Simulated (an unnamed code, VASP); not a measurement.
**H2O: VASP beside the unnamed code**

Contents of INCAR:

```
PREC = Accurate ; ENCUT = 520
EDIFF = 1E-7 ; ISMEAR = 0
SIGMA = 0.01 ; LREAL = False
LASPH = True ; NELM = 120
ALGO = Normal ; ISIF = 2
LWAVE = False ; LCHARG = False
GGA = PE ; IVDW = 12
IBRION = 2 ; NSW = 80
EDIFFG = -0.01 ; GGA_COMPAT = False
NELMIN = 4 ; NELMDL = -8
```

Contents of KPOINTS:

```
regular mesh
0
Gamma
  1 1 1
```

Contents of POSCAR:

```
H2O
1.0
   10.2000000000      0.0000000000      0.0000000000
    0.0000000000      9.8000000000      0.0000000000
    0.0000000000      0.0000000000     10.3000000000
H O
2 1
Direct
    0.5596306070      0.4684679115      0.5458230950
    0.4403693930      0.4684679115      0.4541769050
    0.5000000000      0.5315320885      0.5000000000
```

Input for the unnamed code:

```yaml
crystal:
  lattice:
    - [10.2, 0.0, 0.0]
    - [0.0, 9.8, 0.0]
    - [0.0, 0.0, 10.3]
  atoms:
    - { symbol: H, position: [0.559630607, 0.4684679115, 0.545823095] }
    - { symbol: H, position: [0.440369393, 0.4684679115, 0.454176905] }
    - { symbol: O, position: [0.5, 0.5315320885, 0.5] }
basis:
  ecutwfc: 420
kpoints:
  mp_grid: { grid: [1, 1, 1] }
hamiltonian:
  xc: pbe
  dispersion: d3bj
scf:
  occupations: { method: gaussian, width: 0.01 }
output:
  forces: true
  eigenvalues: true
relax:
  adjacent_minimum: "off"
  f_tol: 0.01
  max_steps: 60
```

Alike in both runs: task relaxation of the atoms; functional PBE; dispersion D3(BJ); k mesh 1 × 1 × 1; occupations gaussian, width 0.01 eV; no spin polarisation.

|  | VASP | unnamed code |
| --- | --- | --- |
| version | VASP 6.6.1 | unnamed code |
| potentials or method | VASP PAW PBE potentials, release 64 (H, O) | scalar-relativistic, plane waves, PAW |
| plane-wave cutoff (eV) | 520 | 420 |
| valence electrons in the cell | 8 | 8 |

|  | VASP | unnamed code | unnamed code less VASP |
| --- | --- | --- | --- |
| gap on the k mesh at the Fermi level, each at its own relaxed structure (eV) | 6.15 | 6.17 | +0.020 |

Run times:

- unnamed code: 2.3 s of wall time on 8 threads of an Arm Neoverse V1, started by `dft run input.yaml --threads 8 --pin off --max-ram 16384MiB --backend cpu --events-out ev --progress --plain --runs-dir out`.

Each run was timed once on a shared host, so it is rough. The unnamed code's time covers its whole relaxation, of 4 steps. The unnamed code was a development build.
